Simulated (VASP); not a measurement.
A run of VASP 6.6.1:

The input INCAR:

```
ALGO = Normal
EDIFF = 1E-6
ENCUT = 520
GGA = PE
GGA_COMPAT = F
ISIF = 2
ISMEAR = 0
LASPH = T
LCHARG = F
LREAL = F
LWAVE = F
NBANDS = 36
NELM = 120
PREC = Accurate
SIGMA = 0.03
```

KPOINTS

```
k-points
0
Gamma
  12 12 4
```

POSCAR

```
BN
1.0
    2.5626608687      0.0000000000      0.0000000000
   -1.2813303841      2.2193294034      0.0000000000
    0.0000000000      0.0000000000     12.5544241000
B N
6 6
Direct
    0.0000000000      0.0000000000      0.0000000000
    0.3333330000      0.6666670000      0.1666666134
    0.6666670000      0.3333330000      0.3333333067
    0.0000000000      0.0000000000      0.4999999200
    0.3333330000      0.6666670000      0.6666666134
    0.6666670000      0.3333330000      0.8333332267
    0.0000000000      0.0000000000      0.1250000000
    0.3333330000      0.6666670000      0.2916666134
    0.6666670000      0.3333330000      0.4583333067
    0.0000000000      0.0000000000      0.6249999200
    0.3333330000      0.6666670000      0.7916666134
    0.6666670000      0.3333330000      0.9583332267
```

Potentials or basis: VASP PAW PBE potentials, release 64 (B, N).

The run is started by

```console
$ cat potpaw_PBE.64/B/POTCAR potpaw_PBE.64/N/POTCAR > POTCAR
$ mpirun -np 1 vasp_std > vasp.out
```

Hardware: 1 thread of Intel Xeon 8481C, with other jobs on the host.

Estimate the wall time of this run.

Run time: 2 min on 1 thread of Intel Xeon 8481C, on a shared host, peak memory 0.26 GiB. Counts: scf iterations 13, k points 69.
